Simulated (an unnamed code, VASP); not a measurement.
# Two plane-wave programs on SnO2

```
CELL_PARAMETERS angstrom
-1.94971 1.94971 4.42973
1.94971 -1.94971 4.42973
1.94971 1.94971 -4.42973
ATOMIC_POSITIONS crystal
Sn 0.75000 0.25000 0.50000
Sn 0.00000 0.00000 0.00000
O 0.77543 0.77543 0.00000
O 0.97457 0.47457 0.50000
O 0.22457 0.22457 0.00000
O 0.52543 0.02543 0.50000
```

Alike in both runs: functional LDA; k mesh 10 × 10 × 10; occupations gaussian, width 0.05 eV; no spin polarisation.

The unnamed code relaxed the structure, and its values are those at the end. VASP's run is a single point on that final structure, the one shown.

|  | VASP | unnamed code |
| --- | --- | --- |
| version | VASP 6.6.1 | unnamed code |
| potentials or method | VASP PAW LDA potentials, release 64 (Sn_d, O) | scalar-relativistic, plane waves, PAW |
| plane-wave cutoff (eV) | 520 | 520 |
| valence electrons in the cell | 52 | 52 |

```csv
,VASP,unnamed code,unnamed code less VASP
gap on the k mesh at the Fermi level (eV),2.95,2.93,-0.021
least direct gap on the mesh (eV),3.93,3.89,-0.035
rms of the force components (eV/Å),0.044,0.000,-0.0439
```

The unnamed code warns that its potentials were made for another functional, while VASP's fit it. LDA's correlation is that of Perdew and Zunger in VASP and of Perdew and Wang (1992) in the unnamed code. The unnamed code's warnings: stress scf threshold loose.

How long it took:

|  | unnamed code | VASP |
| --- | --- | --- |
| wall time | 56 s | not given |
| run on | 2 threads | 1 core |
| processor | Arm Neoverse V1 | AMD EPYC 9R45 (Zen 5) |
| launch command | `dft run input.yaml --threads 2 --pin off --max-ram 4096MiB --backend cpu --events-out ev --progress --plain --runs-dir out` | `mpirun -np 1 vasp_std > vasp.out` |

Each time is that of a single run on a shared host, so it is rough. The unnamed code's time covers its whole relaxation, of 6 steps. The unnamed code was a development build. These times show the scale of the cost.
